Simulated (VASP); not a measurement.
# Ga2H (C2/m) in VASP: single point with PBE

Aim: the single point of Ga2H with PBE.

Everything below comes from runs of VASP 6.6.1. Logs are shortened: lines on timing, memory, paths and dates and some standing lists are left out, and cuts for length are marked.

## Step 1: The cell of the first run

The typed cell holds 3 atoms: a = 2.819 Å, b = 2.819 Å, c = 6.271 Å, α = 89.99°, β = 89.99°, γ = 60.02°.

## Step 2: Single point, PBE

Contents of INCAR:

```
SYSTEM = Ga2H
ALGO = Normal
EDIFF = 1E-6
ENCUT = 520
GGA = PE
ISIF = 2
ISMEAR = 0
LASPH = .TRUE.
LCHARG = .FALSE.
LREAL = .FALSE.
LWAVE = .FALSE.
NBANDS = 20
NELM = 60
PREC = Accurate
SIGMA = 0.1
```

Contents of KPOINTS:

```
k-points
0
G
  16 16 8
  0 0 0
```

Contents of POSCAR:

```
Ga2H
1.0
    2.4390486026     -1.4097465868      0.0971187661
    2.4390486026      1.4097465868      0.0971187661
   -0.2487916959      0.0000000000      6.2655636658
Ga H
2 1
Direct
    0.5001186786      0.5001186786      0.7190337030
    0.4998813214      0.4998813214      0.2809662970
    0.5000000000      0.5000000000      0.0000000000
```

Potentials or basis: VASP PAW PBE potentials, release 64 (Ga_d, H).

On the command line:

```
cat potpaw_PBE.64/Ga_d/POTCAR potpaw_PBE.64/H/POTCAR > POTCAR
mpirun -np 1 vasp_std > vasp.out
```

OUTCAR:

```text
SYSTEM = Ga2H
   EDIFF = 1E-6
   ENCUT = 520
   GGA = PE
   ISIF = 2
   ISMEAR = 0
   LASPH = .TRUE.
   LREAL = .FALSE.
   NELM = 60
   PREC = Accurate

 ion  position               nearest neighbor table
   1  0.500  0.500  0.719-   3 1.76   2 2.75
   2  0.500  0.500  0.281-   3 1.76   1 2.75
   3  0.500  0.500  0.000-   1 1.76   2 1.76

  LATTYP: Found a base centered monoclinic cell.
 ALAT       =     4.8819627776
 B/A-ratio  =     0.5775327060
 C/A-ratio  =     1.2844221659
 COS(beta)  =    -0.0001103328

  Lattice vectors:

 A1 = (  -2.4390486026,   1.4097465868,  -0.0971187661)
 A2 = (  -2.4390486026,  -1.4097465868,  -0.0971187661)
 A3 = (  -0.2487916959,   0.0000000000,   6.2655636658)

Analysis of symmetry for initial positions (statically):
=====================================================================
 Subroutine PRICEL returns:
 Original cell was already a primitive cell.

 Routine SETGRP: Setting up the symmetry group for a
 base centered monoclinic supercell.

 Subroutine GETGRP returns: Found  4 space group operations
 (whereof  4 operations were pure point group operations)
 out of a pool of  4 trial point group operations.

The static configuration has the point symmetry C_2h.

Analysis of symmetry for dynamics (positions and initial velocities):
=====================================================================
 Subroutine PRICEL returns:
 Original cell was already a primitive cell.

 Routine SETGRP: Setting up the symmetry group for a
 base centered monoclinic supercell.

 Subroutine GETGRP returns: Found  4 space group operations
 (whereof  4 operations were pure point group operations)
 out of a pool of  4 trial point group operations.

The dynamic configuration has the point symmetry C_2h.

 Subroutine INISYM returns: Found  4 space group operations
 (whereof  4 operations are pure point group operations),
 and found     1 'primitive' translations

----------------------------------------------------------------------------------------

                                     Primitive cell

  volume of cell :      43.1557

  direct lattice vectors                    reciprocal lattice vectors
     2.439048603 -1.409746587  0.097118766     0.204674355 -0.354673673  0.008127167
     2.439048603  1.409746587  0.097118766     0.204674355  0.354673673  0.008127167
    -0.248791696  0.000000000  6.265563666    -0.006345070  0.000000000  0.159350611

  length of vectors
     2.818825213  2.818825213  6.270501205     0.409574238  0.409574238  0.159476886

  position of ions in fractional coordinates (direct lattice)
     0.500118679  0.500118679  0.719033703
     0.499881321  0.499881321  0.280966297
     0.500000000  0.500000000  1.000000000

  ion indices of the primitive-cell ions
   primitive index   ion index
                 1           1
                 2           2
                 3           3

----------------------------------------------------------------------------------------

 KPOINTS: k-points

Automatic generation of k-mesh.
 Grid dimensions read from file:
 generate k-points for:   16   16    8

 Generating k-lattice:

  Cartesian coordinates                     Fractional coordinates (reciprocal lattice)
     0.012792147 -0.022167105  0.000507948     0.062500000  0.000000000  0.000000000
     0.012792147  0.022167105  0.000507948     0.000000000  0.062500000  0.000000000
    -0.000793134  0.000000000  0.019918826    -0.000000000 -0.000000000  0.125000000

  Length of vectors
     0.025598390  0.025598390  0.019934611

  Shift w.r.t. Gamma in fractional coordinates (k-lattice)
     0.000000000  0.000000000  0.000000000

 Subroutine IBZKPT returns following result:
 ===========================================

 Found    554 irreducible k-points:

 Following reciprocal coordinates:
            Coordinates               Weight
  0.000000  0.000000  0.000000      1.000000
  0.062500  0.000000 -0.000000      4.000000
  0.125000  0.000000 -0.000000      4.000000
  0.187500  0.000000 -0.000000      4.000000
  0.250000  0.000000 -0.000000      4.000000
  0.312500 -0.000000 -0.000000      4.000000
[... 16 lines left out ...]
 -0.125000  0.062500  0.000000      4.000000
 -0.062500  0.062500  0.000000      2.000000
 [... further k-points ...]
   k-points           NKPTS =    554   k-points in BZ     NKDIM =    554   number of bands    NBANDS=     20
   number of dos      NEDOS =    301   number of ions     NIONS =      3
   total plane-waves  NPLWV =  27648
   dimension x,y,z NGX =    24 NGY =   24 NGZ =   48
   dimension x,y,z NGXF=    48 NGYF=   48 NGZF=   96
   ions per type =               2   1
   NGX,Y,Z   is equivalent  to a cutoff of  14.15, 14.15, 12.73 a.u.
   NGXF,Y,Z  is equivalent  to a cutoff of  28.31, 28.31, 25.45 a.u.
 SYSTEM =  Ga2H
   PREC   = accura    normal or accurate (medium, high low for compatibility)
   ISTART =      0    job   : 0-new  1-cont  2-samecut
   ICHARG =      2    charge: 1-file 2-atom 10-const
   ISPIN  =      1    spin polarized calculation?
   LNONCOLLINEAR =      F non collinear calculations
   LSORBIT =      F    spin-orbit coupling
   LASPH  =      T    aspherical Exc in radial PAW
   ENCUT  =  520.0 eV  38.22 Ry    6.18 a.u.   5.24  5.24 11.66*2*pi/ulx,y,z
   NELM   =     60;   NELMIN=  2; NELMDL= -5     # of ELM steps
   EDIFF  = 0.1E-05   stopping-criterion for ELM
   LREAL  =      F    real-space projection
   EDIFFG = 0.1E-04   stopping-criterion for IOM
   NSW    =      0    number of steps for IOM
   IBRION =     -1    ionic relax: 0-MD 1-quasi-New 2-CG
   NFREE  =      0    steps in history (QN), initial steepest desc. (CG)
   ISIF   =      2    stress and relaxation
   ISYM   =      2    0-nonsym 1-usesym 2-fastsym
   POTIM  = 0.5000    time-step for ionic-motion
   TEBEG  =    0.0;   TEEND  =   0.0 temperature during run
   PSTRESS=    0.0 pullay stress
   NELECT =      27.0000    total number of electrons
   NUPDOWN=      -1.0000    fix difference up-down
   EMIN   =  10.00;   EMAX   =-10.00  energy-range for DOS
   EFERMI =   0.00;   METHOD = LEGACY
   ISMEAR =     0;   SIGMA  =   0.10  broadening in eV -4-tet -1-fermi 0-gaus
   EFERMI_NEDOS =   21; number of points for ismear=-14 and -15
   IALGO  =     38    algorithm
   IMIX   =      4    mixing-type and parameters
     AMIX     =   0.40;   BMIX     =  1.00
     AMIX_MAG =   1.60;   BMIX_MAG =  1.00
  volume/ion in A,a.u.               =      14.39        97.08
  Fermi-wavevector in a.u.,A,eV,Ry     =   1.400179  2.645954 26.674231  1.960501
  Thomas-Fermi vector in A             =   2.523165
   LORBIT       =      0    0 simple, 1 ext, 2 COOP (PROOUT), +10 PAW based schemes
   GGA     = PE    functional components
   LHFCALC =     F    Hartree Fock is set to
   AEXX    =    0.0000 exact exchange contribution
   IVDW    =     0    specifies the selected vdW correction
   LEPSILON=     F    determine dielectric tensor
   LRPA    =     F    only Hartree local field effects (RPA)
 non-spin polarized calculation
 Gauss-broadening in eV      SIGMA  =   0.10
  energy-cutoff  :      520.00
  volume of cell :       43.16
 maximum number of plane-waves:      1180
 NGX is ok and might be reduce to    24
   NGX = 11   NGY = 11   NGZ = 23

 number of electron      26.9999993 magnetization

 Free energy of the ion-electron system (eV)
  ---------------------------------------------------
  ext. energy  EPLUGINS =         0.00000000
  ---------------------------------------------------
  free energy    TOTEN  =        -8.80659842 eV

  energy without entropy =       -8.80311718  energy(sigma->0) =       -8.80485780

 E-fermi :   4.4529     XC(G=0): -10.5650

 val. band max:        4.4425107438   @ k =  -0.3750   0.3750   0.1250
 cond. band min:       4.4769596347   @ k =  -0.3125   0.3125   0.1250
 fundamental gap:      0.0344488908
 Fermi energy:         4.4529104829

 k-point     1 :       0.0000    0.0000    0.0000
  band No.  band energies     occupation
      1     -10.6325      2.00000
      2     -10.4251      2.00000
      3     -10.3973      2.00000
      4     -10.3968      2.00000
      5     -10.3851      2.00000
      6     -10.3845      2.00000
[... 12 lines left out ...]
     19      19.1790      0.00000
     20      19.1858      0.00000

 k-point     2 :       0.0625    0.0000   -0.0000
  band No.  band energies     occupation
      1     -10.6256      2.00000
      2     -10.4157      2.00000
      3     -10.4010      2.00000
      4     -10.3870      2.00000
      5     -10.3858      2.00000
      6     -10.3738      2.00000
[... 12 lines left out ...]
     19      18.5217      0.00000
     20      18.7263      0.00000

 k-point     3 :       0.1250    0.0000   -0.0000
  band No.  band energies     occupation
      1     -10.6073      2.00000
      2     -10.4165      2.00000
      3     -10.4115      2.00000
      4     -10.3662      2.00000
      5     -10.3540      2.00000
      6     -10.3427      2.00000
[... 12 lines left out ...]
     19      17.3083      0.00000
     20      17.7655      0.00000

 k-point     4 :       0.1875    0.0000   -0.0000
  band No.  band energies     occupation
      1     -10.5849      2.00000
      2     -10.4395      2.00000
      3     -10.4246      2.00000
      4     -10.3151      2.00000
      5     -10.3060      2.00000
      6     -10.3045      2.00000
[... 429 lines left out ...]
 k-point    23 :      -0.1250    0.0625    0.0000
  band No.  band energies     occupation
      1     -10.5913      2.00000
      2     -10.4200      2.00000
      3     -10.4162      2.00000
      4     -10.3650      2.00000
      5     -10.3259      2.00000
      6     -10.2978      2.00000
[... 12 lines left out ...]
     19      16.2716      0.00000
     20      16.4592      0.00000

 k-point    24 :      -0.0625    0.0625    0.0000
  band No.  band energies     occupation
      1     -10.6128      2.00000
      2     -10.4082      2.00000
      3     -10.4004      2.00000
      4     -10.3949      2.00000
      5     -10.3645      2.00000
      6     -10.3465      2.00000
[... 12 lines left out ...]
     19      17.5627      0.00000
     20      17.8343      0.00000

 [... further k-points ...]

------------------------ aborting loop because EDIFF is reached ----------------------------------------

  FORCE on cell =-STRESS in cart. coord.  units (eV):
  Direction    XX          YY          ZZ          XY          YZ          ZX
  --------------------------------------------------------------------------------------
  -------------------------------------------------------------------------------------
  Total        0.0036338     -0.0004227      0.0065246      0.0000000      0.0000000     -0.0002587
  in kB        0.1349071     -0.0156919      0.2422305      0.0000000      0.0000000     -0.0096033
  external PRESSURE =       0.1204819 kB  Pullay stress =       0.0000000 kB

 VOLUME and BASIS-vectors are now :
 -----------------------------------------------------------------------------
  energy-cutoff  :      520.00
  volume of cell :       43.16
      direct lattice vectors                 reciprocal lattice vectors
     2.439048603 -1.409746587  0.097118766     0.204674355 -0.354673673  0.008127167
     2.439048603  1.409746587  0.097118766     0.204674355  0.354673673  0.008127167
    -0.248791696  0.000000000  6.265563666    -0.006345070  0.000000000  0.159350611

 POSITION                                       TOTAL-FORCE (eV/Angst)
 -----------------------------------------------------------------------------------
      2.26074      0.00000      4.60229        -0.000282      0.000000      0.000682
      2.36857      0.00000      1.85751         0.000282      0.000000     -0.000682
      2.43905      0.00000      0.09712        -0.000000     -0.000000      0.000000
 -----------------------------------------------------------------------------------
    total drift:                                0.000000     -0.000000      0.000000

  FREE ENERGIE OF THE ION-ELECTRON SYSTEM (eV)
  ---------------------------------------------------
  free  energy   TOTEN  =        -8.8065984177 eV

  energy  without entropy=       -8.8031171840  energy(sigma->0) =       -8.80485780
```

It took 3.7 min on 1 thread of AMD EPYC 9R45 (Zen 5), shared host; peak memory 0.47 GiB.

Results:

* Free energy: -8.8066 eV
* Pressure: 0.0 GPa
* Band gap on the k mesh: zero (an odd number of electrons rules out a gap without spin polarisation)

Levels at points of the mesh, in eV from the Fermi level:
| k point | band 11 | band 12 | band 13 | band 14 | band 15 | band 16 |
| --- | --- | --- | --- | --- | --- | --- |
| (0.00, 0.00, 0.00) | -10.96 | -7.78 | -6.14 | 4.54 | 4.79 | 12.42 |
| (0.50, 0.00, 0.00) | -5.78 | -3.46 | -2.07 | -1.57 | -1.30 | 4.30 |
| (0.50, 0.50, 0.00) | -5.78 | -3.46 | -2.07 | -1.57 | -1.30 | 4.30 |
| (0.00, 0.00, 0.50) | -10.03 | -10.01 | -2.44 | -1.37 | 10.30 | 12.98 |
| (0.50, 0.00, 0.50) | -5.47 | -3.96 | -3.00 | -2.15 | 2.31 | 3.43 |
| (0.50, 0.50, 0.50) | -5.46 | -3.96 | -3.00 | -2.14 | 2.31 | 3.44 |
